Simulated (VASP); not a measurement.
Write the native input for VASP 6.6.1 that does the following.

```yaml
Task: single point
Functional: PBE
Potentials_or_basis: VASP PAW PBE potentials, release 64 (Sn_d, Ge_d, O)
Cutoff: 520 eV
k_mesh: 8 × 2 × 8
Occupations: gaussian, width 0.02 eV
Spin: no spin polarisation
Dipole_correction: no
Further_INCAR_settings: ALGO = Normal; EDIFF = 1e-07; NBANDS = 72
```

The structure of Sn2GeO3 lies in POSCAR:

```
Sn2GeO3
1.0
    3.4978619192      0.0000000000      0.0000000000
    0.0000000000     14.8982453674      0.0000000000
    0.0000000000      0.0000000000      4.1885671459
Sn Ge O
4 2 6
Direct
    0.0000000000      0.9030506481      0.0070223290
    0.0000000000      0.2528306799      0.0079921752
    0.5000000000      0.0969493519      0.5070223290
    0.5000000000      0.7471693201      0.5079921752
    0.0000000000      0.5676525788      0.9273750158
    0.5000000000      0.4323474212      0.4273750158
    0.0000000000      0.8365530741      0.5070430681
    0.0000000000      0.1862186079      0.5066668225
    0.0000000000      0.4992209789      0.5438542905
    0.5000000000      0.8137813921      0.0066668225
    0.5000000000      0.1634469259      0.0070430681
    0.5000000000      0.5007790211      0.0438542905
```

These files were run (other wordings do the same):

INCAR

```
ALGO = Normal ; EDIFF = 1E-7
ENCUT = 520 ; GGA = PE
ISIF = 2 ; ISMEAR = 0
LASPH = T ; LCHARG = F
LREAL = F ; LWAVE = F
NBANDS = 72 ; NELM = 60
PREC = Accurate ; SIGMA = 0.02
```

KPOINTS

```
k-points
0
Gamma
  8 2 8
```

Potentials or basis: VASP PAW PBE potentials, release 64 (Sn_d, Ge_d, O).

Run with:

```sh
$ cat potpaw_PBE.64/Sn_d/POTCAR potpaw_PBE.64/Ge_d/POTCAR potpaw_PBE.64/O/POTCAR > POTCAR
$ mpirun -np 1 vasp_std > vasp.out
```

It gave:

```yaml
Pressure: 0.2 GPa
Largest_force: 0.081 eV/Å
Band_gap_on_the_k_mesh: 0.95 eV (least direct gap 1.71 eV)
```

Caveat: spin-orbit coupling is left out, which moves the levels of the heavy elements.

It took 21 min on 1 thread of Intel(R) Xeon(R) Processor (Emerald Rapids), on a shared host, peak memory 0.71 GiB.
